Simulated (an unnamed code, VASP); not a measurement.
Hf2TiN3: VASP beside the unnamed code

```
Hf Ti N
1.0
     3.09538    0.00000    0.00000
    -1.54769    2.68067    0.00000
     0.00000    0.00000   16.05020
Hf Ti N
4 2 6
Direct
  0.66667 0.33333 0.08607
  0.66667 0.33333 0.41393
  0.33333 0.66667 0.91393
  0.33333 0.66667 0.58607
  0.66667 0.33333 0.75000
  0.33333 0.66667 0.25000
  0.00000 0.00000 0.82924
  0.00000 0.00000 0.17076
  0.00000 0.00000 0.50000
  0.00000 0.00000 0.00000
  0.00000 0.00000 0.32924
  0.00000 0.00000 0.67076
```

Alike in both runs: functional PBE; k mesh 12 × 12 × 4; occupations gaussian, width 0.1 eV; no spin polarisation.

The unnamed code relaxed the structure, and its values are those at the end. VASP's run is a single point on that final structure, the one shown.

```csv
,VASP,unnamed code
version,VASP 6.6.1,unnamed code
potentials or method,"VASP PAW PBE potentials, release 64 (Hf_pv, Ti_sv, N), cutoff 520 eV","scalar-relativistic, plane waves, PAW"
valence electrons in the cell,94,158
```

The unnamed code gave:

- gap on the k mesh at the Fermi level (eV): none
- pressure (GPa): 0.0
- rms of the force components (eV/Å): 0.002

Problem. Estimate VASP's values.

Solution. gap on the k mesh at the Fermi level (eV): none; pressure (GPa): -1.5; rms of the force components (eV/Å): 0.042.

A gap of «none» marks a metal or a gap that the smearing closes. VASP's potentials hold 94 valence electrons a cell and the unnamed code's 158, so a difference there can come from the potentials and not from the codes.

Neither program's run includes spin-orbit coupling.

Run times:

|  | VASP | unnamed code |
| --- | --- | --- |
| wall time | not given | 229 s |
| run on | 1 core | 1 thread |
| processor | AMD EPYC 7R13 | Intel Xeon at 2.7 GHz |
| launch command | `mpirun -np 1 vasp_std > vasp.out` | `dft run input.yaml --threads 1 --pin off --max-ram 2560MiB --backend cpu --events-out ev --progress --plain --runs-dir out` |

Each run was timed once on a shared host, so it is rough. The unnamed code's time covers its whole relaxation, of 5 steps. The unnamed code was a development build. These times show the scale of the cost.
